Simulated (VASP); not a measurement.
NdZrS2: relaxation of cell and atoms with PBE

NdZrS2:

```
Nd Zr S
1.0
     1.89446    1.09377    6.13750
    -1.89446    1.09377    6.13750
     0.00000   -2.18753    6.13750
Nd Zr S
1 1 2
Direct
  0.00000 0.00000 0.00000
  0.50000 0.50000 0.50000
  0.24435 0.24435 0.24435
  0.75565 0.75565 0.75565
```

The cell was generated, and may not be a known phase.

```yaml
Program: VASP 6.6.1
Task: relaxation of cell and atoms
Functional: PBE
Potentials_or_basis: VASP PAW PBE potentials, release 64 (Nd_3, Zr_sv, S), 4f in core
Cutoff: 500 eV
k_mesh: 6 × 6 × 6
Occupations: gaussian, width 0.2 eV
Spin: no spin polarisation
Dipole_correction: no
Further_INCAR_settings: ALGO = Normal; EDIFF = 1e-07; IBRION = 2; EDIFFG = -0.08; NSW = 36; ISIF = 3
```

```
Relaxed volume                        : 20.64 Å³/atom
Relaxed cell                          : a = 6.745 Å, b = 6.745 Å, c = 6.745 Å, α = 33.34°, β = 33.34°, γ = 33.34°
Space group after relaxing (to 0.1 Å) : R-3m (No. 166)
Energy gained by relaxing             : 53.5 meV/atom
Ionic steps                           : 7
Pressure after relaxing               : -0.3 GPa
Largest force after relaxing          : 0.018 eV/Å
Band gap on the k mesh                : zero (an odd number of electrons rules out a gap without spin polarisation)
```

Forces on the atoms (eV/Å):
```
Nd   0.000  0.000  0.000
Zr   0.000  0.000  0.000
S    0.000  0.000  0.018
S    0.000  0.000 -0.018
```

Stress tensor (GPa, compression positive):
```
-0.44  0.00  0.00
 0.00 -0.44  0.00
 0.00  0.00  0.11
```

Step by step:
| step | energy change (eV) | largest force (eV/Å) | pressure (GPa) | volume (Å³) |
| --- | --- | --- | --- | --- |
| 1 | 0.0000 | 0.7382 | 9.65 | 76.30 |
| 2 | -0.0163 | 0.2722 | -7.55 | 89.71 |
| 3 | -0.1911 | 0.4514 | -0.53 | 82.74 |
| 4 | -0.1912 | 0.4557 | -0.36 | 82.61 |
| 5 | -0.2065 | 0.2414 | -0.11 | 82.40 |
| 6 | -0.2128 | 0.0085 | 0.24 | 82.17 |
| 7 | -0.2138 | 0.0177 | -0.26 | 82.55 |

Final structure:
```xyz
4
Lattice="1.9350 1.1172 6.3640 -1.9350 1.1172 6.3640 0.0000 -2.2344 6.3640" Properties=species:S:1:pos:R:3 pbc="T T T"
Nd    0.0000    2.2344   12.7279
Zr    0.0000    0.0000    9.5460
S     0.0000    0.0000    4.6004
S     0.0000    0.0000   14.4915
```

Levels at points of the mesh, in eV from the Fermi level:
| k point | band 15 | band 16 | band 17 | band 18 | band 19 | band 20 |
| --- | --- | --- | --- | --- | --- | --- |
| (0.00, 0.00, 0.00) | -3.42 | -3.36 | -0.86 | -0.86 | -0.82 | 0.09 |
| (0.50, 0.00, 0.00) | -4.91 | -4.86 | -1.00 | -0.79 | 1.38 | 1.39 |
| (0.50, 0.50, 0.00) | -4.15 | -4.00 | -2.80 | 0.96 | 1.32 | 1.74 |
| (0.50, 0.50, 0.50) | -4.37 | -4.37 | -0.26 | -0.26 | -0.19 | -0.08 |

It took 5.6 min on 1 thread of Intel(R) Xeon(R) 6975P-C (Granite Rapids), with other jobs on the host, peak memory 0.39 GiB.

Caveat: the highest band is partly filled, so the run has too few bands; spin-orbit coupling is left out, which moves the levels of the heavy elements; the 4f electrons are frozen in the core, so they carry no moment and show no levels; an odd number of electrons without spin polarisation forces a metal; a magnetic or distorted state may lie lower; the run has no spin polarisation. Spin polarisation is off, so any magnetic state and its effect on volume and gap are missing.
